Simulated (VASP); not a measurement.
# InGa2N3 (P6/mmm) in VASP: single point with PBE

Aim: the single point of InGa2N3 with PBE.

All numbers are computed with VASP 6.6.1; they aren't measurements. Logs are shortened: lines on timing, memory, paths and dates and some standing lists are left out, and cuts for length are marked.

## (1) The cell of the first run

The structure is hexagonal, space group P6/mmm (No. 191). The conventional cell has a = 5.228 Å, b = 5.228 Å, c = 4.308 Å, α = 90.00°, β = 90.00°, γ = 120.00°. In (site symmetry 6/mmm) has 6 Ga at 3.02 Å and 12 N at 3.39 Å within 4.0 Å. Within 3.5 Å of Ga (site symmetry -6m2) lie 6 N at 2.63 Å and 3 Ga at 3.02 Å and 3 In at 3.02 Å. N (site symmetry mmm) has 4 N at 2.61 Å and 4 Ga at 2.63 Å and 4 In at 3.39 Å within 3.4 Å.

The cell was generated, and may not be a known phase.

## (2) Single point, PBE, collinear spin, ferromagnetic start

Contents of INCAR:

```
  PREC = Accurate
  ENCUT = 600
  EDIFF = 1E-6
  ISMEAR = 0
  SIGMA = 0.1
  LREAL = False
  LASPH = True
  NELM = 200
  ALGO = Normal
  ISIF = 2
  LWAVE = False
  LCHARG = True
  ISPIN = 2
  MAGMOM = 0 0 0 1 1 1
  LORBIT = 11
  GGA = PE
  LELF = True
  LVHAR = True
  NBANDS = 40
  GGA_COMPAT = False
```

Contents of KPOINTS:

```
Automatic mesh
0
Gamma
  6 6 4
```

Contents of POSCAR:

```
InGa2N3
1.0
    5.2283092800      0.0000000000      0.0000000000
   -2.6141546400      4.5278486500      0.0000000000
    0.0000000000      0.0000000000      4.3080694600
In Ga N
1 2 3
Direct
    0.0000000000      0.0000000000      0.0000000000
    0.3333333300      0.6666666700      0.0000000000
    0.6666666700      0.3333333300      0.0000000000
    0.5000000000      0.0000000000      0.5000000000
    0.0000000000      0.5000000000      0.5000000000
    0.5000000000      0.5000000000      0.5000000000
```

Potentials or basis: VASP PAW PBE potentials, release 64 (In_d, Ga_d, N).

Run with:

```
$ cat potpaw_PBE.64/In_d/POTCAR potpaw_PBE.64/Ga_d/POTCAR potpaw_PBE.64/N/POTCAR > POTCAR
$ mpirun -np 1 vasp_std > vasp.out
```

OUTCAR:

```text
PREC = Accurate
   ENCUT = 600
   EDIFF = 1E-6
   ISMEAR = 0
   LREAL = False
   LASPH = True
   NELM = 200
   ISIF = 2
   ISPIN = 2
   LORBIT = 11
   GGA = PE

 ion  position               nearest neighbor table
   1  0.000  0.000  0.000-   2 3.02   3 3.02   2 3.02   3 3.02   3 3.02   2 3.02
   2  0.333  0.667  0.000-   1 3.02   1 3.02   1 3.02
   3  0.667  0.333  0.000-   1 3.02   1 3.02   1 3.02
   4  0.500  0.000  0.500-
   5  0.000  0.500  0.500-
   6  0.500  0.500  0.500-

  LATTYP: Found a hexagonal cell.
 ALAT       =     5.2283092800
 C/A-ratio  =     0.8239890238

  Lattice vectors:

 A1 = (   5.2283092800,   0.0000000000,   0.0000000000)
 A2 = (  -2.6141546400,   4.5278486500,   0.0000000000)
 A3 = (   0.0000000000,   0.0000000000,   4.3080694600)

Analysis of symmetry for initial positions (statically):
=====================================================================
 Subroutine PRICEL returns:
 Original cell was already a primitive cell.

 Routine SETGRP: Setting up the symmetry group for a
 hexagonal supercell.

 Subroutine GETGRP returns: Found 24 space group operations
 (whereof 24 operations were pure point group operations)
 out of a pool of 24 trial point group operations.

The static configuration has the point symmetry D_6h.

Analysis of symmetry for dynamics (positions and initial velocities):
=====================================================================
 Subroutine PRICEL returns:
 Original cell was already a primitive cell.

 Routine SETGRP: Setting up the symmetry group for a
 hexagonal supercell.

 Subroutine GETGRP returns: Found 24 space group operations
 (whereof 24 operations were pure point group operations)
 out of a pool of 24 trial point group operations.

The dynamic configuration has the point symmetry D_6h.

Analysis of structural, dynamic, and magnetic symmetry:
=====================================================================
 Subroutine PRICEL returns:
 Original cell was already a primitive cell.

 Routine SETGRP: Setting up the symmetry group for a
 hexagonal supercell.

 Subroutine GETGRP returns: Found 24 space group operations
 (whereof 24 operations were pure point group operations)
 out of a pool of 24 trial point group operations.

The overall configuration has the point symmetry D_6h.

 Subroutine INISYM returns: Found 24 space group operations
[... 132 lines left out ...]
 spin polarized calculation
 Gauss-broadening in eV      SIGMA  =   0.10
  energy-cutoff  :      600.00
  volume of cell :      101.98
 maximum number of plane-waves:      3424
 NGX is ok and might be reduce to    42

 number of electron      54.0000014 magnetization       0.4382125

 Free energy of the ion-electron system (eV)
  ---------------------------------------------------
  ext. energy  EPLUGINS =         0.00000000
  ---------------------------------------------------
  free energy    TOTEN  =       -21.92303854 eV

  energy without entropy =      -21.90386437  energy(sigma->0) =      -21.91345146

 E-fermi :   3.8357     XC(G=0): -10.2783

 val. band max:        3.8124788001   @ k =   0.1667   0.1667   0.2500
 cond. band min:       3.8382247802   @ k =   0.3333   0.0000   0.5000
 fundamental gap:      0.0257459801
 Fermi energy:         3.8356948128

 spin component 1

 k-point     1 :       0.0000    0.0000    0.0000
  band No.  band energies     occupation
      1     -10.9431      1.00000
      2     -10.8781      1.00000
      3     -10.8781      1.00000
      4     -10.8201      1.00000
      5     -10.8201      1.00000
      6     -10.7824      1.00000
[... 871 lines left out ...]
     38      13.0549      0.00000
     39      13.0549      0.00000
 Fermi energy:         3.8356948128

 spin component 2

 k-point     1 :       0.0000    0.0000    0.0000
  band No.  band energies     occupation
      1     -10.9160      1.00000
      2     -10.8789      1.00000
      3     -10.8789      1.00000
      4     -10.8216      1.00000
      5     -10.8216      1.00000
      6     -10.7833      1.00000
[... 871 lines left out ...]
     38      13.0419      0.00000
     39      13.0419      0.00000
 [bands above 39 left out]

------------------------ aborting loop because EDIFF is reached ----------------------------------------

  FORCE on cell =-STRESS in cart. coord.  units (eV):
  Direction    XX          YY          ZZ          XY          YZ          ZX
  --------------------------------------------------------------------------------------
  -------------------------------------------------------------------------------------
  Total       -4.2055070     -4.2055070    -14.9566295     -0.0000000      0.0000000      0.0000000
  in kB      -66.0682919    -66.0682917   -234.9678539     -0.0000000      0.0000000      0.0000000
  external PRESSURE =    -122.3681458 kB  Pullay stress =       0.0000000 kB

 VOLUME and BASIS-vectors are now :
 -----------------------------------------------------------------------------
  energy-cutoff  :      600.00
  volume of cell :      101.98
      direct lattice vectors                 reciprocal lattice vectors
     5.228309280  0.000000000  0.000000000     0.191266420  0.110427719  0.000000000
    -2.614154640  4.527848650  0.000000000     0.000000000  0.220855439  0.000000000
     0.000000000  0.000000000  4.308069460     0.000000000  0.000000000  0.232122534

 POSITION                                       TOTAL-FORCE (eV/Angst)
 -----------------------------------------------------------------------------------
      0.00000      0.00000      0.00000         0.000000      0.000000      0.000000
     -0.00000      3.01857      0.00000        -0.000000     -0.000000     -0.000000
      2.61415      1.50928      0.00000         0.000000      0.000000      0.000000
      2.61415      0.00000      2.15403         0.000000      0.000000      0.000000
     -1.30708      2.26392      2.15403         0.000000      0.000000      0.000000
      1.30708      2.26392      2.15403         0.000000      0.000000      0.000000
 -----------------------------------------------------------------------------------
    total drift:                                0.000000     -0.000000      0.000000

  FREE ENERGIE OF THE ION-ELECTRON SYSTEM (eV)
  ---------------------------------------------------
  free  energy   TOTEN  =       -21.9230385409 eV

  energy  without entropy=      -21.9038643709  energy(sigma->0) =      -21.91345146

 total charge

# of ion       s       p       d       tot
------------------------------------------
    1        1.103   0.301   9.857  11.260
    2        0.979   0.406   9.975  11.359
    3        0.979   0.406   9.975  11.359
    4        1.367   1.940   0.000   3.306
    5        1.367   1.940   0.000   3.306
    6        1.367   1.940   0.000   3.306
--------------------------------------------------
tot          7.162   6.931  29.806  43.898

 magnetization (x)

# of ion       s       p       d       tot
------------------------------------------
    1        0.003  -0.009   0.000  -0.006
    2        0.000  -0.006  -0.000  -0.005
    3        0.000  -0.006  -0.000  -0.005
    4        0.004   0.112   0.000   0.115
    5        0.004   0.112   0.000   0.115
    6        0.004   0.112   0.000   0.115
--------------------------------------------------
tot          0.015   0.314  -0.000   0.329
```

OSZICAR:

```text
N       E                     dE             d eps       ncg     rms          rms(c)
DAV:   1     0.566269641776E+03    0.56627E+03   -0.26266E+04  3696   0.222E+03
DAV:   2     0.762870292252E+02   -0.48998E+03   -0.46181E+03  3528   0.604E+02
DAV:   3    -0.171349193681E+02   -0.93422E+02   -0.89515E+02  4008   0.189E+02
DAV:   4    -0.235818041744E+02   -0.64469E+01   -0.63443E+01  3992   0.510E+01
DAV:   5    -0.238145661868E+02   -0.23276E+00   -0.23255E+00  4752   0.100E+01    0.831E+00
DAV:   6    -0.226613254656E+02    0.11532E+01   -0.21498E+01  5552   0.341E+01    0.738E+00
DAV:   7    -0.218579412512E+02    0.80338E+00   -0.23222E+00  4232   0.944E+00    0.289E+00
DAV:   8    -0.219153545873E+02   -0.57413E-01   -0.67469E-01  4088   0.375E+00    0.101E+00
DAV:   9    -0.219209735832E+02   -0.56190E-02   -0.80608E-02  4784   0.185E+00    0.439E-01
DAV:  10    -0.219225380207E+02   -0.15644E-02   -0.68329E-03  3928   0.608E-01    0.239E-01
DAV:  11    -0.219229847836E+02   -0.44676E-03   -0.15688E-03  5472   0.295E-01    0.128E-01
DAV:  12    -0.219230133257E+02   -0.28542E-04   -0.58810E-04  3864   0.130E-01    0.296E-02
DAV:  13    -0.219230354996E+02   -0.22174E-04   -0.70636E-05  4608   0.539E-02    0.156E-02
DAV:  14    -0.219230386464E+02   -0.31468E-05   -0.76021E-06  4040   0.211E-02    0.126E-02
DAV:  15    -0.219230385409E+02    0.10554E-06   -0.21270E-06  3120   0.892E-03
   1 F= -.21923039E+02 E0= -.21913451E+02  d E =-.191742E-01  mag=     0.4373
```

Run time: 5.4 min. Hardware: 1 thread of Oxide Virtual Turin-like, shared host; peak memory 0.35 GiB.

Results:

| Item | Value |
| --- | --- |
| Free energy | -21.9230 eV |
| Pressure | -12.2 GPa |
| Net moment | 0.44 μB per cell |
| Site moments | In -0.01; Ga -0.01; N +0.12 μB |
| Valence electrons inside the program's atomic spheres | In 11.26; Ga 11.36; N 3.31 |

Levels at points of the mesh, in eV from the Fermi level:
Spin up:
| k point | band 25 | band 26 | band 27 | band 28 | band 29 | band 30 |
| --- | --- | --- | --- | --- | --- | --- |
| (0.00, 0.00, 0.00) | -1.02 | -0.97 | 0.74 | 0.80 | 1.24 | 1.24 |
| (0.50, 0.00, 0.00) | -1.04 | -1.02 | -0.84 | -0.77 | -0.28 | 0.25 |
| (0.00, 0.00, 0.50) | -1.92 | -1.33 | 0.51 | 0.51 | 0.83 | 1.31 |
| (0.50, 0.00, 0.50) | -1.24 | -1.04 | -0.66 | 0.79 | 1.07 | 1.21 |
Spin down:
```
           k point  band 25  band 26  band 27  band 28  band 29  band 30
(0.00, 0.00, 0.00)    -0.92    -0.92     0.80     1.24     1.29     1.29
(0.50, 0.00, 0.00)    -0.94    -0.86    -0.56    -0.54    -0.09     0.46
(0.00, 0.00, 0.50)    -1.93    -1.31     0.49     0.49     1.27     1.55
(0.50, 0.00, 0.50)    -1.07    -0.68    -0.34     0.86     1.15     1.49
```

Caveat: the k points lie up to 0.36 Å⁻¹ apart; a moment this small can come from the mesh or the smearing; spin-orbit coupling is left out, which moves the levels of the heavy elements.
